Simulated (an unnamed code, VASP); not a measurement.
PbO: VASP beside the unnamed code

```
CELL_PARAMETERS angstrom
3.61816 0.00000 0.00000
-1.80908 3.13342 0.00000
0.00000 0.00000 6.35155
ATOMIC_POSITIONS crystal
Pb 0.33333 0.66667 0.25000
Pb 0.66667 0.33333 0.75000
O 0.01915 0.03830 0.00000
O 0.00000 0.00000 0.50000
```

Alike in both runs: task single point; functional PBE; k mesh 10 × 10 × 6; occupations gaussian, width 0.05 eV; no spin polarisation.

|  | VASP | unnamed code |
| --- | --- | --- |
| version | VASP 6.6.1 | unnamed code |
| potentials or method | VASP PAW PBE potentials, release 64 (Pb_d, O) | scalar-relativistic, plane waves, PAW |
| plane-wave cutoff (eV) | 520 | 420 |
| valence electrons in the cell | 40 | 40 |

|  | VASP | unnamed code | unnamed code less VASP |
| --- | --- | --- | --- |
| gap on the k mesh at the Fermi level (eV) | 0.19 | 0.19 | 0.000 |
| least direct gap on the mesh (eV) | 0.22 | 0.21 | -0.002 |
| pressure (GPa) | 0.1 | 0.2 | +0.07 |
| traceless stress, the component that is largest in VASP (GPa) | 0.13 | 0.13 | -0.002 |
| rms of the force components (eV/Å) | 0.036 | 0.035 | -0.0012 |

Atom by atom the forces differ by 0.001 eV/Å (rms over components).

Spin-orbit coupling is off throughout.

How long it took:

|  | VASP | unnamed code |
| --- | --- | --- |
| wall time | not given | 14 s |
| run on | 1 core | 2 threads |
| processor | Intel Xeon Platinum 8488C (Sapphire Rapids) | Arm Neoverse V2 |
| launch command | `mpirun -np 1 vasp_std > vasp.out` | `dft run input.yaml --threads 2 --pin off --max-ram 2662MiB --backend cpu --events-out ev --progress --plain --runs-dir out` |

Each run was timed once on a host shared with other jobs, which can slow it. A time includes anything else that the run computed. The unnamed code was a development build. These times show the scale of the cost.
